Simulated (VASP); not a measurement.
Input of a VASP 6.6.1 run:

File INCAR:

```
PREC     = Accurate       # precision mode
ENCUT    = 600            # plane-wave cutoff, eV
EDIFF    = 1E-6           # SCF threshold, eV
ISMEAR   = 0              # smearing method
SIGMA    = 0.1            # smearing width, eV
LREAL    = False          # projectors in reciprocal space
LASPH    = True           # aspherical terms in the spheres
NELM     = 120            # most SCF steps
ALGO     = Normal         # electronic algorithm
ISIF     = 2              # what is computed and relaxed
LWAVE    = False          # write WAVECAR
LCHARG   = False          # write CHGCAR
GGA      = PE             # functional
NBANDS   = 12             # bands
GGA_COMPAT= False
```

KPOINTS

```
regular mesh
0
Gamma
  14 14 14
```

The input POSCAR:

```
Al2C
1.0
    0.0000000000      2.7017282655      2.7017282655
    2.7017282655      0.0000000000      2.7017282655
    2.7017282655      2.7017282655      0.0000000000
Al C
2 1
Direct
    0.2500000000      0.2500000000      0.2500000000
    0.7500000000      0.7500000000      0.7500000000
    0.0000000000      0.0000000000      0.0000000000
```

Potentials or basis: VASP PAW PBE potentials, release 64 (Al, C).

Command:

```bash
$ cat potpaw_PBE.64/Al/POTCAR potpaw_PBE.64/C/POTCAR > POTCAR
$ mpirun -np 1 vasp_std > vasp.out
```

Q: Predict the pressure.

A: 0.0 GPa.

Q: What does it give for the band gap on the k mesh?

A: Zero (bands 5 and 6 overlap by 2.20 eV).

Timing: the PBE single point behind this (3 atoms in its input) took 31 s (wall time) on one MPI rank of Intel Xeon (Emerald Rapids). The host was shared, so the time is rough.
